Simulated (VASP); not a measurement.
# Mg3B (P4/mmm) in VASP: relaxation of cell and atoms with PBE

Aim: the relaxation of cell and atoms of Mg3B with PBE.

Program: VASP 6.6.1. These are calculated values, not measurements. Logs are shortened: lines on timing, memory, paths and dates and some standing lists are left out, and cuts for length are marked.

### 1 The cell of the first run

The structure is tetragonal, space group P4/mmm (No. 123). The conventional cell has a = 2.996 Å, b = 2.996 Å, c = 9.325 Å, α = 90.00°, β = 90.00°, γ = 90.00°. Within 3.0 Å of Mg (site symmetry 4mm) lie 1 B at 2.27 Å and 4 Mg at 3.00 Å. Within 3.9 Å of Mg (site symmetry 4/mmm) lie 12 Mg at 3.00 to 3.20 Å. B (site symmetry 4/mmm) has 2 Mg at 2.27 Å and 4 B at 3.00 Å within 3.0 Å.

The cell was generated, and may not be a known phase.

### 2 Relaxation of cell and atoms, PBE

Contents of INCAR:

```
PREC = Accurate
ENCUT = 600
EDIFF = 1E-7
ISMEAR = 0
SIGMA = 0.1
LREAL = False
LASPH = True
NELM = 80
ALGO = Fast
ISIF = 3
LWAVE = False
LCHARG = False
GGA = PE
IBRION = 2
NSW = 100
EDIFFG = -0.01
```

Contents of KPOINTS:

```
Automatic mesh
0
Gamma
  16 16 6
```

Contents of POSCAR:

```
Mg3B
1.0
    2.9962856212      0.0000000000      0.0000000000
    0.0000000000      2.9962856212      0.0000000000
    0.0000000000      0.0000000000      9.3249179306
Mg B
3 1
Direct
    0.5000000000      0.5000000000      0.7431929636
    0.5000000000      0.5000000000      0.2568070364
    0.0000000000      0.0000000000      0.0000000000
    0.5000000000      0.5000000000      0.5000000000
```

Potentials or basis: VASP PAW PBE potentials, release 64 (Mg, B).

Started as:

```sh
$ cat potpaw_PBE.64/Mg/POTCAR potpaw_PBE.64/B/POTCAR > POTCAR
$ mpirun -np 1 vasp_std > vasp.out
```

OUTCAR:

```text
PREC = Accurate
   ENCUT = 600
   EDIFF = 1E-7
   ISMEAR = 0
   LREAL = False
   LASPH = True
   NELM = 80
   ISIF = 3
   GGA = PE
   IBRION = 2
   NSW = 100
   EDIFFG = -0.01

 ion  position               nearest neighbor table
   1  0.500  0.500  0.743-   4 2.27   3 3.20   3 3.20   3 3.20   3 3.20
   2  0.500  0.500  0.257-   4 2.27   3 3.20   3 3.20   3 3.20   3 3.20
   3  0.000  0.000  0.000-   1 3.20   2 3.20   1 3.20   2 3.20   1 3.20   2 3.20   1 3.20   2 3.20

   4  0.500  0.500  0.500-   1 2.27   2 2.27

  LATTYP: Found a simple tetragonal cell.
 ALAT       =     2.9962856212
 C/A-ratio  =     3.1121592229

  Lattice vectors:

 A1 = (   2.9962856212,   0.0000000000,   0.0000000000)
 A2 = (   0.0000000000,   2.9962856212,   0.0000000000)
 A3 = (   0.0000000000,   0.0000000000,   9.3249179306)

Analysis of symmetry for initial positions (statically):
=====================================================================
 Subroutine PRICEL returns:
 Original cell was already a primitive cell.

 Routine SETGRP: Setting up the symmetry group for a
 simple tetragonal supercell.

 Subroutine GETGRP returns: Found 16 space group operations
 (whereof 16 operations were pure point group operations)
 out of a pool of 16 trial point group operations.

The static configuration has the point symmetry D_4h.

Analysis of symmetry for dynamics (positions and initial velocities):
=====================================================================
 Subroutine PRICEL returns:
 Original cell was already a primitive cell.

 Routine SETGRP: Setting up the symmetry group for a
 simple tetragonal supercell.

 Subroutine GETGRP returns: Found 16 space group operations
 (whereof 16 operations were pure point group operations)
 out of a pool of 16 trial point group operations.

The dynamic configuration has the point symmetry D_4h.

 Subroutine INISYM returns: Found 16 space group operations
 (whereof 16 operations are pure point group operations),
 and found     1 'primitive' translations

----------------------------------------------------------------------------------------

                                     Primitive cell

  volume of cell :      83.7166

  direct lattice vectors                    reciprocal lattice vectors
     2.996285621  0.000000000  0.000000000     0.333746554  0.000000000  0.000000000
     0.000000000  2.996285621  0.000000000     0.000000000  0.333746554  0.000000000
     0.000000000  0.000000000  9.324917931     0.000000000  0.000000000  0.107239550

  length of vectors
     2.996285621  2.996285621  9.324917931     0.333746554  0.333746554  0.107239550

  position of ions in fractional coordinates (direct lattice)
     0.500000000  0.500000000  0.743192964
     0.500000000  0.500000000  0.256807036
     0.000000000  0.000000000  0.000000000
     0.500000000  0.500000000  0.500000000

  ion indices of the primitive-cell ions
   primitive index   ion index
                 1           1
                 2           2
                 3           3
                 4           4

----------------------------------------------------------------------------------------

 KPOINTS: Automatic mesh

Automatic generation of k-mesh.
 Grid dimensions read from file:
 generate k-points for:   16   16    6

 Generating k-lattice:

  Cartesian coordinates                     Fractional coordinates (reciprocal lattice)
     0.020859160  0.000000000  0.000000000     0.062500000  0.000000000  0.000000000
     0.000000000  0.020859160  0.000000000     0.000000000  0.062500000  0.000000000
     0.000000000  0.000000000  0.017873258     0.000000000  0.000000000  0.166666667

  Length of vectors
     0.020859160  0.020859160  0.017873258

  Shift w.r.t. Gamma in fractional coordinates (k-lattice)
     0.000000000  0.000000000  0.000000000

 Subroutine IBZKPT returns following result:
 ===========================================

 Found    180 irreducible k-points:

 Following reciprocal coordinates:
            Coordinates               Weight
  0.000000  0.000000  0.000000      1.000000
  0.062500  0.000000  0.000000      4.000000
  0.125000  0.000000  0.000000      4.000000
  0.187500  0.000000  0.000000      4.000000
  0.250000  0.000000  0.000000      4.000000
  0.312500  0.000000  0.000000      4.000000
[... 16 lines left out ...]
  0.437500  0.125000  0.000000      8.000000
  0.500000  0.125000  0.000000      4.000000
 [... further k-points ...]
   k-points           NKPTS =    180   k-points in BZ     NKDIM =    180   number of bands    NBANDS=      8
   number of dos      NEDOS =    301   number of ions     NIONS =      4
   total plane-waves  NPLWV =  46080
   dimension x,y,z NGX =    24 NGY =   24 NGZ =   80
   dimension x,y,z NGXF=    48 NGYF=   48 NGZF=  160
   ions per type =               3   1
   NGX,Y,Z   is equivalent  to a cutoff of  13.32, 13.32, 14.26 a.u.
   NGXF,Y,Z  is equivalent  to a cutoff of  26.63, 26.63, 28.53 a.u.
 SYSTEM =  unknown system
   PREC   = accura    normal or accurate (medium, high low for compatibility)
   ISTART =      0    job   : 0-new  1-cont  2-samecut
   ICHARG =      2    charge: 1-file 2-atom 10-const
   ISPIN  =      1    spin polarized calculation?
   LNONCOLLINEAR =      F non collinear calculations
   LSORBIT =      F    spin-orbit coupling
   LASPH  =      T    aspherical Exc in radial PAW
   ENCUT  =  600.0 eV  44.10 Ry    6.64 a.u.   5.98  5.98 18.62*2*pi/ulx,y,z
   NELM   =     80;   NELMIN=  2; NELMDL= -5     # of ELM steps
   EDIFF  = 0.1E-06   stopping-criterion for ELM
   LREAL  =      F    real-space projection
   EDIFFG = -.1E-01   stopping-criterion for IOM
   NSW    =    100    number of steps for IOM
   IBRION =      2    ionic relax: 0-MD 1-quasi-New 2-CG
   NFREE  =      1    steps in history (QN), initial steepest desc. (CG)
   ISIF   =      3    stress and relaxation
   ISYM   =      2    0-nonsym 1-usesym 2-fastsym
   POTIM  = 0.5000    time-step for ionic-motion
   TEBEG  =    0.0;   TEEND  =   0.0 temperature during run
   PSTRESS=    0.0 pullay stress
   NELECT =       9.0000    total number of electrons
   NUPDOWN=      -1.0000    fix difference up-down
   EMIN   =  10.00;   EMAX   =-10.00  energy-range for DOS
   EFERMI =   0.00;   METHOD = LEGACY
   ISMEAR =     0;   SIGMA  =   0.10  broadening in eV -4-tet -1-fermi 0-gaus
   EFERMI_NEDOS =   21; number of points for ismear=-14 and -15
   IALGO  =     68    algorithm
   IMIX   =      4    mixing-type and parameters
     AMIX     =   0.40;   BMIX     =  1.00
     AMIX_MAG =   1.60;   BMIX_MAG =  1.00
  volume/ion in A,a.u.               =      20.93       141.24
  Fermi-wavevector in a.u.,A,eV,Ry     =   0.778428  1.471016  8.244455  0.605950
  Thomas-Fermi vector in A             =   1.881322
   LORBIT       =      0    0 simple, 1 ext, 2 COOP (PROOUT), +10 PAW based schemes
   GGA     = PE    functional components
   LHFCALC =     F    Hartree Fock is set to
   AEXX    =    0.0000 exact exchange contribution
   IVDW    =     0    specifies the selected vdW correction
   LEPSILON=     F    determine dielectric tensor
   LRPA    =     F    only Hartree local field effects (RPA)
 conjugate gradient relaxation of ions
 non-spin polarized calculation
 RMM-DIIS sequential band-by-band and
 Gauss-broadening in eV      SIGMA  =   0.10
  energy-cutoff  :      600.00
  volume of cell :       83.72
 maximum number of plane-waves:      2828
 NGX is ok and might be reduce to    24

--------------------------------------- Ionic step        1  -------------------------------------------

 number of electron       9.0000000 magnetization

 Free energy of the ion-electron system (eV)
  ---------------------------------------------------
  ext. energy  EPLUGINS =         0.00000000
  ---------------------------------------------------
  free energy    TOTEN  =        -7.56369307 eV

  energy without entropy =       -7.55402510  energy(sigma->0) =       -7.55885909

------------------------ aborting loop because EDIFF is reached ----------------------------------------

  FORCE on cell =-STRESS in cart. coord.  units (eV):
  Direction    XX          YY          ZZ          XY          YZ          ZX
  --------------------------------------------------------------------------------------
  -------------------------------------------------------------------------------------
  Total        0.0696063      0.0696063     -0.1236242      0.0000000     -0.0000000      0.0000000
  in kB        1.3321328      1.3321328     -2.3659343      0.0000000     -0.0000000      0.0000000
  external PRESSURE =       0.0994438 kB  Pullay stress =       0.0000000 kB

 VOLUME and BASIS-vectors are now :
 -----------------------------------------------------------------------------
  energy-cutoff  :      600.00
  volume of cell :       83.72
      direct lattice vectors                 reciprocal lattice vectors
     2.996285621  0.000000000  0.000000000     0.333746554  0.000000000  0.000000000
     0.000000000  2.996285621  0.000000000     0.000000000  0.333746554  0.000000000
     0.000000000  0.000000000  9.324917931     0.000000000  0.000000000  0.107239550
[... 153 lines left out ...]
 POSITION                                       TOTAL-FORCE (eV/Angst)
 -----------------------------------------------------------------------------------
      1.50531      1.50531      6.91457         0.000000      0.000000     -0.016451
      1.50531      1.50531      2.35822        -0.000000     -0.000000      0.016451
      3.01062      0.00000      0.00000        -0.000000     -0.000000      0.000000
      1.50531      1.50531      4.63639         0.000000      0.000000      0.000000
 -----------------------------------------------------------------------------------
    total drift:                                0.000000      0.000000     -0.000000

  FREE ENERGIE OF THE ION-ELECTRON SYSTEM (eV)
  ---------------------------------------------------
  free  energy   TOTEN  =        -7.5661267639 eV

  energy  without entropy=       -7.5560972337  energy(sigma->0) =       -7.56111200

--------------------------------------- Ionic step        6  -------------------------------------------

 number of electron       8.9999999 magnetization

 Free energy of the ion-electron system (eV)
  ---------------------------------------------------
  ext. energy  EPLUGINS =         0.00000000
  ---------------------------------------------------
  free energy    TOTEN  =        -7.56620559 eV

  energy without entropy =       -7.55621000  energy(sigma->0) =       -7.56120780

 E-fermi :   2.0527     XC(G=0):  -8.5407

 val. band max:        2.0485469320   @ k =   0.5000   0.1250   0.3333
 cond. band min:       2.0531716894   @ k =   0.3125   0.1875   0.0000
 fundamental gap:      0.0046247574
 Fermi energy:         2.0527487556

 k-point     1 :       0.0000    0.0000    0.0000
  band No.  band energies     occupation
      1      -5.5719      2.00000
      2      -4.0800      2.00000
      3      -3.1468      2.00000
      4       0.6106      2.00000
      5       1.7251      2.00000
      6       6.2011      0.00000
      7       6.2011      0.00000
      8       7.1589      0.00000

 k-point     2 :       0.0625    0.0000    0.0000
  band No.  band energies     occupation
      1      -5.5170      2.00000
      2      -4.0202      2.00000
      3      -3.0842      2.00000
      4       0.6586      2.00000
      5       1.7807      1.99988
      6       5.8864      0.00000
      7       6.2266      0.00000
      8       7.1570      0.00000
[... 221 lines left out ...]
 k-point    23 :       0.4375    0.1250    0.0000
  band No.  band energies     occupation
      1      -3.1617      2.00000
      2      -1.0335      2.00000
      3       0.0108      2.00000
      4       0.2459      2.00000
      5       1.3483      2.00000
      6       1.7113      2.00000
      7       3.4467      0.00000
      8       5.0044      0.00000

 k-point    24 :       0.5000    0.1250    0.0000
  band No.  band energies     occupation
      1      -2.9687      2.00000
      2      -0.5234      2.00000
      3      -0.1491      2.00000
      4       0.5648      2.00000
      5       0.8430      2.00000
      6       1.2209      2.00000
      7       3.4201      0.00000
      8       5.7344      0.00000

 [... further k-points ...]

------------------------ aborting loop because EDIFF is reached ----------------------------------------

  FORCE on cell =-STRESS in cart. coord.  units (eV):
  Direction    XX          YY          ZZ          XY          YZ          ZX
  --------------------------------------------------------------------------------------
  -------------------------------------------------------------------------------------
  Total       -0.0021334     -0.0021334      0.0014933      0.0000000      0.0000000      0.0000000
  in kB       -0.0407285     -0.0407285      0.0285095      0.0000000      0.0000000      0.0000000
  external PRESSURE =      -0.0176492 kB  Pullay stress =       0.0000000 kB

 VOLUME and BASIS-vectors are now :
 -----------------------------------------------------------------------------
  energy-cutoff  :      600.00
  volume of cell :       83.92
      direct lattice vectors                 reciprocal lattice vectors
     3.009817886  0.000000000  0.000000000     0.332246016  0.000000000  0.000000000
     0.000000000  3.009817886  0.000000000     0.000000000  0.332246016  0.000000000
    -0.000000000 -0.000000000  9.264045856     0.000000000  0.000000000  0.107944198

 POSITION                                       TOTAL-FORCE (eV/Angst)
 -----------------------------------------------------------------------------------
      1.50491      1.50491      6.90652        -0.000000     -0.000000      0.000906
      1.50491      1.50491      2.35753         0.000000      0.000000     -0.000906
      0.00000      3.00982      0.00000         0.000000     -0.000000      0.000000
      1.50491      1.50491      4.63202         0.000000     -0.000000      0.000000
 -----------------------------------------------------------------------------------
    total drift:                                0.000000     -0.000000     -0.000000

  FREE ENERGIE OF THE ION-ELECTRON SYSTEM (eV)
  ---------------------------------------------------
  free  energy   TOTEN  =        -7.5662055907 eV

  energy  without entropy=       -7.5562100001  energy(sigma->0) =       -7.56120780

 reached required accuracy - stopping structural energy minimisation
```

It took 2.5 min on 1 thread of AMD EPYC 9R45 (Zen 5), shared host; peak memory 0.33 GiB.

Results:

* Free energy: -7.5662 eV
* Relaxed volume: 20.98 Å³/atom
* Relaxed cell: a = 3.010 Å, b = 3.010 Å, c = 9.264 Å, α = 90.00°, β = 90.00°, γ = 90.00°
* Space group after relaxing (to 0.1 Å): P4/mmm (No. 123)
* Energy gained by relaxing: 0.6 meV/atom
* Ionic steps: 6
* Pressure after relaxing: 0.0 GPa
* Band gap on the k mesh: zero (an odd number of electrons rules out a gap without spin polarisation)

The path:
```tsv
step	energy change (eV)	largest force (eV/Å)	pressure (GPa)	volume (Å³)
1	0.0000	0.0822	0.01	83.72
2	-0.0009	0.0701	0.02	83.73
3	-0.0023	0.0325	0.07	83.78
4	-0.0024	0.0194	0.09	83.79
5	-0.0024	0.0165	-0.08	84.05
6	-0.0025	0.0009	0.00	83.92
```

Final structure:
```yaml
crystal:
  lattice:
    - [3.00982, 0.00000, 0.00000]
    - [0.00000, 3.00982, 0.00000]
    - [0.00000, 0.00000, 9.26405]
  atoms:
    - { symbol: Mg, position: [0.50000, 0.50000, 0.74552] }
    - { symbol: Mg, position: [0.50000, 0.50000, 0.25448] }
    - { symbol: Mg, position: [0.00000, 0.00000, 0.00000] }
    - { symbol: B, position: [0.50000, 0.50000, 0.50000] }
```
